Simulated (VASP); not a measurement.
A run of VASP 6.6.1:

Contents of INCAR:

```
SYSTEM = InP
PREC     = Accurate       ! precision mode
ENCUT    = 500            ! plane-wave cutoff, eV
EDIFF    = 1E-8           ! SCF threshold, eV
ISMEAR   = 0              ! smearing method
SIGMA    = 0.01           ! smearing width, eV
LREAL    = .FALSE.        ! projectors in reciprocal space
LASPH    = .TRUE.         ! aspherical terms in the spheres
NELM     = 120            ! most SCF steps
ALGO     = Normal         ! electronic algorithm
ISIF     = 3              ! what is computed and relaxed
LWAVE    = .FALSE.        ! write WAVECAR
LCHARG   = .TRUE.         ! write CHGCAR
GGA      = PS             ! functional
NBANDS   = 16             ! bands
IBRION   = 6              ! ionic algorithm
NFREE    = 2            
POTIM    = 0.015          ! step
NSW      = 1              ! ionic steps
GGA_COMPAT= .FALSE.
```

The input KPOINTS:

```
Automatic mesh
0
G
  10 10 10
  0 0 0
```

File POSCAR:

```
InP
1.0
    0.0000000000      2.9390910407      2.9390910407
    2.9390910407      0.0000000000      2.9390910407
    2.9390910407      2.9390910407      0.0000000000
In P
1 1
Direct
    0.0000000000      0.0000000000      0.0000000000
    0.2500000000      0.2500000000      0.2500000000
```

Potentials or basis: VASP PAW PBE potentials, release 64 (In_d, P).

The run is started by

```bash
$ cat potpaw_PBE.64/In_d/POTCAR potpaw_PBE.64/P/POTCAR > POTCAR
$ mpirun -np 1 vasp_std > vasp.out
```

Hardware: 1 thread of Oxide Virtual Turin-like Processor, on a shared host.

Question: How long does it take, and how much memory?

Answer: Run time: 39 min on 1 thread of Oxide Virtual Turin-like Processor, with other jobs on the host, peak memory 0.41 GiB. Counts: scf iterations 181, k points 47.
